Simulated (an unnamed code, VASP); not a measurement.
**HfB2: VASP beside the unnamed code**

```
Hf B
1.0
     3.12267    0.00000    0.00000
    -1.56134    2.70432    0.00000
     0.00000    0.00000    3.45416
Hf B
1 2
Direct
  0.00000 0.00000 0.00000
  0.33333 0.66667 0.50000
  0.66667 0.33333 0.50000
```

Alike in both runs: functional PBE; dispersion D3(BJ); k mesh 18 × 18 × 14; occupations gaussian, width 0.1 eV; no spin polarisation.

The unnamed code relaxed the structure, and its values are those at the end. VASP's run is a single point on that final structure, the one shown.

|  | VASP | unnamed code |
| --- | --- | --- |
| version | VASP 6.6.1 | unnamed code |
| potentials or method | VASP PAW PBE potentials, release 64 (Hf_pv, B) | scalar-relativistic, plane waves, PAW |
| plane-wave cutoff (eV) | 520 | 420 |
| valence electrons in the cell | 16 | 32 |

VASP gave:

```
gap on the k mesh at the Fermi level (eV) : none
pressure (GPa)                            : -0.3
```

Task: Which values does the unnamed code return?

Result: gap on the k mesh at the Fermi level (eV): none; pressure (GPa): 0.0.

A gap of «none» marks a metal or a gap that the smearing closes. VASP's potentials hold 16 valence electrons a cell and the unnamed code's 32, so a difference there can come from the potentials and not from the codes. The unnamed code's warnings: structure snapped to symmetry.

Spin-orbit coupling is off throughout.

Time and hardware:

|  | VASP | unnamed code |
| --- | --- | --- |
| wall time | not given | 39 s |
| run on | 1 core | 1 thread |
| processor | AMD EPYC 7R13 (Zen 3) | Arm Neoverse V2 |
| launch command | `mpirun -np 1 vasp_std > vasp.out` | `dft run input.yaml --threads 1 --pin off --max-ram 2560MiB --backend cpu --events-out ev --progress --plain --runs-dir out` |

Each time is that of a single run on a host shared with other jobs, which can slow it. The unnamed code's time covers its whole relaxation, of 5 steps. The unnamed code was a development build. These times show the scale of the cost.
